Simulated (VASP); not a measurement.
Wanted: the native input for a VASP 6.6.1 run.

- Task: relaxation of cell and atoms
- Functional: r2SCAN
- Potentials or basis: VASP PAW PBE potentials, release 64 (Ti_sv, O)
- Cutoff: 600 eV
- k mesh: 8 × 8 × 8
- Occupations: fermi-dirac, width 0.02 eV
- Spin: no spin polarisation
- Dipole correction: no
- Further INCAR settings: ALGO = Normal; EDIFF = 1e-06; IBRION = 2; EDIFFG = -0.005; NSW = 80; ISIF = 3

The system is TiO2.

```xyz
6
Lattice="-1.8996 1.8996 4.8488 1.8996 -1.8996 4.8488 1.8996 1.8996 -4.8488" Properties=species:S:1:pos:R:3 pbc="T T T"
Ti    0.0000    0.0000    0.0000
Ti    0.0000    1.8996    2.4244
O     0.0000    1.8996    4.4268
O     0.0000    0.0000    2.0024
O     0.0000    1.8996    0.4220
O     0.0000    0.0000    7.6953
```

These files were run (other wordings do the same):

POSCAR

```
TiO2
1.0
   -1.8996053946      1.8996053946      4.8488433954
    1.8996053946     -1.8996053946      4.8488433954
    1.8996053946      1.8996053946     -4.8488433954
Ti O
2 4
Direct
    0.0000000000      0.0000000000      0.0000000000
    0.7500000000      0.2500000000      0.5000000000
    0.9564830881      0.4564830881      0.5000000000
    0.2064830881      0.2064830881      0.0000000000
    0.5435169119      0.0435169119      0.5000000000
    0.7935169119      0.7935169119      0.0000000000
```

INCAR.step1

```
PREC = Accurate ; ENCUT = 600
ISMEAR = -1 ; SIGMA = 0.02
LREAL = False ; LASPH = True
NELM = 100 ; GGA = PE
ALGO = Normal ; EDIFF = 1E-4
LWAVE = True ; LCHARG = False
KPAR = 4
```

INCAR.step2

```
PREC = Accurate ; ENCUT = 600
EDIFF = 1E-6 ; ISMEAR = -1
SIGMA = 0.02 ; LREAL = False
LASPH = True ; NELM = 100
ALGO = Normal ; ISIF = 3
LWAVE = False ; LCHARG = False
METAGGA = R2SCAN ; LMIXTAU = True
IBRION = 2 ; NSW = 80
EDIFFG = -0.005 ; ISTART = 1
KPAR = 4
```

KPOINTS

```
regular mesh
0
Gamma
  8 8 8
```

Potentials or basis: VASP PAW PBE potentials, release 64 (Ti_sv, O).

Launch:

```bash
$ cat potpaw_PBE.64/Ti_sv/POTCAR potpaw_PBE.64/O/POTCAR > POTCAR
$ cp INCAR.step1 INCAR
$ mpirun -np 4 vasp_std > vasp.out
$ cp INCAR.step2 INCAR
$ mpirun -np 4 vasp_std > vasp.out
```

It gave:

```yaml
Relaxed_volume: 11.44 Å³/atom
Relaxed_cell: a = 5.488 Å, b = 5.488 Å, c = 5.488 Å, α = 139.65°, β = 139.65°, γ = 58.39°
Space_group_after_relaxing_to_0.1_Å: I4_1/amd (No. 141)
Energy_gained_by_relaxing: 2.5 meV/atom
Ionic_steps: 13
Pressure_after_relaxing: 0.0 GPa
Band_gap_on_the_k_mesh: 2.57 eV (least direct gap 2.88 eV)
```

Caveat: the PAW data sets were made with another functional, which shifts forces and pressure a little.

Wall time 21 min on 4 MPI ranks on Intel(R) Xeon(R) 6975P-C (Granite Rapids) (shared host), peak memory 0.45 GiB a rank.
